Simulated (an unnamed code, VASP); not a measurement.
Co in VASP and in the unnamed code

```
CELL_PARAMETERS angstrom
2.48736 0.00000 0.00000
-1.24368 2.15412 0.00000
0.00000 0.00000 25.23836
ATOMIC_POSITIONS crystal
Co 0.33137 0.64975 0.29668
Co 0.67030 0.32052 0.38146
Co 0.33316 0.67586 0.45831
Co 0.68003 0.35221 0.54217
Co 0.33384 0.65698 0.61967
Co 0.67551 0.32838 0.70162
```

Alike in both runs: task single point; functional PBE; k mesh 12 × 12 × 1; collinear spin.

```csv
,VASP,unnamed code
version,VASP 6.6.1,unnamed code
potentials or method,"VASP PAW PBE potentials, release 64 (Co)","scalar-relativistic, plane waves, PAW"
plane-wave cutoff (eV),520,420
occupations,"methfessel-paxton of order 1, width 0.1 eV","cold, width 0.1 eV"
valence electrons in the cell,54,102
```

VASP gave:

```
gap on the k mesh at the Fermi level (eV)                     : none
rms of the force components (eV/Å)                            : 0.454
net moment per atom (μB)                                      : 1.66
size of the moment on the site where the two differ most (μB) : 1.64
work function, face that differs most (eV)                    : 4.96
```

Task: Estimate the unnamed code's values.

Result: gap on the k mesh at the Fermi level (eV): none; rms of the force components (eV/Å): 0.452; net moment per atom (μB): 1.68; size of the moment on the site where the two differ most (μB): 1.71; work function, face that differs most (eV): 4.99.

Site moments also hang on the region over which each program counts them. Atom by atom the forces differ by 0.013 eV/Å (rms over components). A gap of «none» marks a metal or a gap that the smearing closes. VASP's potentials hold 54 valence electrons a cell and the unnamed code's 102, so a difference there can come from the potentials and not from the codes. The unnamed code's warnings: stability check not made.

How long it took:

- unnamed code: 105 s of wall time on 8 threads of an Arm Neoverse N1, started by `dft run input.yaml --threads 8 --max-ram 65536MiB --backend cpu --events-out ev --progress --plain --runs-dir out`.

Each time is that of a single run, in some cases on a host shared with other jobs. A run may also have computed things that aren't shown. The unnamed code was a development build. These times show the scale of the cost.
